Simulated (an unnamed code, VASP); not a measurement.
This is a calculation of FeO for the unnamed code.

File input.yaml:

```yaml
crystal:
  lattice:
    - [0.0, 2.1696747492, 2.1696747492]
    - [2.1696747492, 0.0, 2.1696747492]
    - [2.1696747492, 2.1696747492, 0.0]
  atoms:
    - { symbol: Fe, position: [0.0, 0.0, 0.0], spin: 3.0 }
    - { symbol: O, position: [0.5, 0.5, 0.5] }
hamiltonian:
  xc: pbe
  pseudopotentials: { kind: paw }
magnetization:
  spin_polarized: true
kpoints:
  mp_grid: { grid: [11, 11, 11] }
scf:
  occupations: { method: fermi_dirac, width: 0.05 }
output:
  forces: true
  stress: true
  eigenvalues: true
```

Potentials or basis: unnamed-code PAW.

The run is started by

```console
$ dft run input.yaml --threads 1 --pin off --max-ram 3584MiB --backend cpu --events-out ev --progress --plain --runs-dir out
```

Task: Translate it to VASP 6.6.1. Potentials there: VASP PAW PBE potentials, release 64 (Fe_sv, O_h).

Result: As run (the cutoff follows the program's own potentials):

The input INCAR:

```
PREC = Accurate ; ENCUT = 1340
EDIFF = 1E-6 ; ISMEAR = -1
SIGMA = 0.05 ; LREAL = False
LASPH = True ; NELM = 200
ALGO = Normal ; ISIF = 2
LWAVE = False ; LCHARG = False
ISPIN = 2 ; MAGMOM = 3 0
LORBIT = 11 ; LMAXMIX = 4
GGA = PE ; NBANDS = 22
GGA_COMPAT = False
```

KPOINTS

```
Automatic mesh
0
Gamma
  11 11 11
```

The input POSCAR:

```
FeO
1.0
    0.0000000000      2.1696747492      2.1696747492
    2.1696747492      0.0000000000      2.1696747492
    2.1696747492      2.1696747492      0.0000000000
Fe O
1 1
Direct
    0.0000000000      0.0000000000      0.0000000000
    0.5000000000      0.5000000000      0.5000000000
```

Potentials or basis: VASP PAW PBE potentials, release 64 (Fe_sv, O_h).

Command:

```sh
$ cat potpaw_PBE.64/Fe_sv/POTCAR potpaw_PBE.64/O_h/POTCAR > POTCAR
$ mpirun -np 1 vasp_std > vasp.out
```

Both were run:

|  | VASP | unnamed code | unnamed code less VASP |
| --- | --- | --- | --- |
| gap on the k mesh at the Fermi level (eV) | none | none | - |
| pressure (GPa) | -4.4 | -3.7 | +0.71 |
| net moment per atom (μB) | 2.00 | 2.00 | 0.000 |
| size of the moment on the site where the two differ most (μB) | 0.23 | 0.32 | +0.088 |

Site moments also hang on the region over which each program counts them. A gap of «none» marks a metal or a gap that the smearing closes.

Run times:

- unnamed code: 2.6 s of wall time on 1 thread of an Intel Xeon at 2.3 GHz, started by `dft run input.yaml --threads 1 --pin off --max-ram 3584MiB --backend cpu --events-out ev --progress --plain --runs-dir out`.

Each time is that of a single run on a host shared with other jobs, which can slow it. A run may also have computed things that aren't shown. The unnamed code was a development build. These times show the scale of the cost.
